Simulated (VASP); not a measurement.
A run of VASP 6.6.1:

INCAR

```
PREC = Accurate
ENCUT = 690
EDIFF = 1E-6
ISMEAR = -1
SIGMA = 0.13605693000000002
LREAL = False
LASPH = True
NELM = 300
ALGO = All
ISIF = 2
LWAVE = False
LCHARG = False
GGA = CA
NBANDS = 28
GGA_COMPAT = False
LMAXMIX = 6
ISEARCH = 1
KPAR = 4
```

KPOINTS

```
Automatic mesh
0
Gamma
  8 8 8
```

POSCAR

```
Ho
1.0
    0.0000000000      2.7871434387      2.7871434387
    2.7871434387      0.0000000000      2.7871434387
    2.7871434387      2.7871434387      0.0000000000
Ho
2
Direct
    0.0000000000      0.0000000000      0.0000000000
    0.2500000000      0.2500000000      0.2500000000
```

Potentials or basis: VASP PAW PBE potentials, release 64 (Ho).

Run with:

```console
$ cat potpaw_PBE.64/Ho/POTCAR > POTCAR
$ mpirun -np 4 vasp_std > vasp.out
```

Hardware: 4 MPI ranks on Intel(R) Xeon(R) Platinum 8259CL CPU @ 2.50GHz (Skylake/Cascade Lake), with other jobs on the host.

Question: Estimate the wall time of this run.

Answer: It took 100 s on 4 MPI ranks on Intel(R) Xeon(R) Platinum 8259CL CPU @ 2.50GHz (Skylake/Cascade Lake), with other jobs on the host, peak memory 0.24 GiB a rank. Counts: scf iterations 74, k points 29.
